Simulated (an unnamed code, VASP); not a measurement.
## One calculation of SnSe, two programs

Contents of POSCAR:

```
SnSe
1.0
    0.0000000000      2.9897980490      2.9897980490
    2.9897980490      0.0000000000      2.9897980490
    2.9897980490      2.9897980490      0.0000000000
Sn Se
1 1
Direct
    0.0000000000      0.0000000000      0.0000000000
    0.5000000000      0.5000000000      0.5000000000
```

The input INCAR.step1:

```
SYSTEM = SnSe
ALGO = Normal
EDIFF = 1E-5
ENCUT = 520
GGA = PE
ISIF = 2
ISMEAR = -1
LASPH = .True.
LCHARG = .False.
LREAL = .False.
LWAVE = .True.
NBANDS = 17
NELM = 80
PREC = Accurate
SIGMA = 0.05
```

Contents of INCAR.step2:

```
SYSTEM = SnSe
AEXX = 0.5
AGGAC = 1.0
AGGAX = 0.5
ALDAC = 0.0
ALDAX = 0.5
ALGO = Normal
EDIFF = 1E-6
ENCUT = 520
GGA = B5
ISIF = 2
ISMEAR = -1
ISTART = 1
LASPH = .True.
LCHARG = .False.
LHFCALC = .True.
LREAL = .False.
LWAVE = .False.
NBANDS = 17
NELM = 80
PREC = Accurate
PRECFOCK = Normal
SIGMA = 0.05
```

Contents of KPOINTS:

```
k-points
0
Gamma
  4 4 4
  0 0 0
```

File input.yaml:

```yaml
crystal:
  lattice:
    - [0.0, 2.989798049, 2.989798049]
    - [2.989798049, 0.0, 2.989798049]
    - [2.989798049, 2.989798049, 0.0]
  atoms:
    - { symbol: Sn, position: [0.0, 0.0, 0.0] }
    - { symbol: Se, position: [0.5, 0.5, 0.5] }
hamiltonian:
  xc: { name: BHLYP }
  pseudopotentials: { kind: paw }
kpoints:
  mp_grid: { grid: [4, 4, 4] }
scf:
  occupations: { method: fermi_dirac, width: 0.05 }
output:
  forces: true
  stress: true
  eigenvalues: true
```

Alike in both runs: task single point; functional BHLYP; k mesh 4 × 4 × 4; occupations fermi-dirac, width 0.05 eV; no spin polarisation.

|  | VASP | unnamed code |
| --- | --- | --- |
| version | VASP 6.6.1 | unnamed code |
| potentials or method | VASP PAW PBE potentials, release 64 (Sn_d, Se) | unnamed-code PAW |
| plane-wave cutoff (eV) | 520 | 420 |
| valence electrons in the cell | 20 | 30 |

The unnamed code gave:

```
gap on the k mesh at the Fermi level (eV) : 1.34
least direct gap on the mesh (eV)         : 1.34
pressure (GPa)                            : 4.6
```

Problem. Estimate VASP's values.

Solution. gap on the k mesh at the Fermi level (eV): 1.31; least direct gap on the mesh (eV): 1.31; pressure (GPa): 1.9.

VASP's potentials were made for PBE, not for BHLYP. The functional is the same, so the differences come from potentials, cutoffs and numerics. VASP's potentials hold 20 valence electrons a cell and the unnamed code's 30, so a difference there can come from the potentials and not from the codes.

The k mesh is coarse, so the values compare programs but aren't converged.

Run times:

|  | VASP | unnamed code |
| --- | --- | --- |
| wall time | not given | 17 s |
| run on | 1 core | 2 threads |
| processor | Intel Xeon Platinum 8488C (Sapphire Rapids) | Arm Neoverse V2 |
| launch command | `mpirun -np 1 vasp_std > vasp.out` | `dft run input.yaml --threads 2 --pin off --max-ram 5632MiB --backend cpu --events-out ev --progress --plain --runs-dir out` |

Each run was timed once on a shared host, so it is rough. A run may also have computed things that aren't shown. The unnamed code was a development build.
